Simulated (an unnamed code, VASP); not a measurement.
# Two plane-wave programs on Zn4HO4

```xyz
9
Lattice="5.6099 0.0000 0.0000 0.0000 5.6099 0.0000 0.0000 0.0000 3.2790" Properties=species:S:1:pos:R:3 pbc="T T T"
Zn    1.0189    1.0189    1.6395
Zn    4.5910    4.5910    1.6395
Zn    3.8238    1.7860    0.0000
Zn    1.7860    3.8238    0.0000
O     4.5915    1.0184    1.6395
O     1.0184    4.5915    1.6395
O     3.8233    3.8233    0.0000
O     1.7866    1.7866    0.0000
H     5.6094    3.1885    1.6395
```

Alike in both runs: task single point; functional PBE; k mesh 4 × 4 × 8; occupations gaussian, width 0.05 eV; no spin polarisation.

|  | VASP | unnamed code |
| --- | --- | --- |
| version | VASP 6.6.1 | unnamed code |
| potentials or method | VASP PAW PBE potentials, release 64 (Zn, O, H) | scalar-relativistic, plane waves, PAW |
| plane-wave cutoff (eV) | 520 | 420 |
| valence electrons in the cell | 73 | 73 |

```tsv
	VASP	unnamed code	unnamed code less VASP
gap on the k mesh at the Fermi level (eV)	none	none	-
pressure (GPa)	4.2	3.3	-0.84
traceless stress, the component that is largest in VASP (GPa)	-1.99	-1.94	+0.044
rms of the force components (eV/Å)	0.328	0.325	-0.0032
```

Atom by atom the forces differ by 0.006 eV/Å (rms over components). A gap of «none» marks a metal or a gap that the smearing closes. The functional is the same, so the differences come from potentials, cutoffs and numerics.

Time and hardware:

|  | VASP | unnamed code |
| --- | --- | --- |
| wall time | not given | 24 s |
| run on | 1 core | 4 threads |
| processor | Intel Xeon 6975P-C (Granite Rapids) | Arm Neoverse N1 |
| launch command | `mpirun -np 1 vasp_std > vasp.out` | `dft run input.yaml --threads 4 --pin off --max-ram 8192MiB --backend cpu --events-out ev --progress --plain --runs-dir out` |

Each time is that of a single run on a shared host, so it is rough. A run may also have computed things that aren't shown. The unnamed code was a development build. These times show the scale of the cost.
